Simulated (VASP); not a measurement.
A run of VASP 6.6.1:

The input INCAR:

```
SYSTEM = BeS
  PREC = Accurate
  ENCUT = 600
  EDIFF = 1E-6
  ISMEAR = 0
  SIGMA = 0.02
  LREAL = .False.
  LASPH = .True.
  NELM = 120
  ALGO = Normal
  ISIF = 2
  LWAVE = .False.
  LCHARG = .False.
  GGA = PE
  NBANDS = 11
  GGA_COMPAT = .False.
```

KPOINTS

```
regular mesh
0
Gamma
  8 8 8
  0 0 0
```

The input POSCAR:

```
BeS
1.0
    0.0000000000      2.4250000000      2.4250000000
    2.4250000000      0.0000000000      2.4250000000
    2.4250000000      2.4250000000      0.0000000000
Be S
1 1
Direct
    0.0000000000      0.0000000000      0.0000000000
    0.7574948454      0.7564144330      0.7517134021
```

Potentials or basis: VASP PAW PBE potentials, release 64 (Be, S).

Command:

```console
$ cat potpaw_PBE.64/Be/POTCAR potpaw_PBE.64/S/POTCAR > POTCAR
$ mpirun -np 1 vasp_std > vasp.out
```

Hardware: 1 thread of Intel Xeon 8259CL (shared host).

Q: Estimate the wall time of this run.

A: Wall time 2.5 min on 1 thread of Intel Xeon 8259CL, with other jobs on the host, peak memory 0.23 GiB. Counts: scf iterations 12, k points 260.
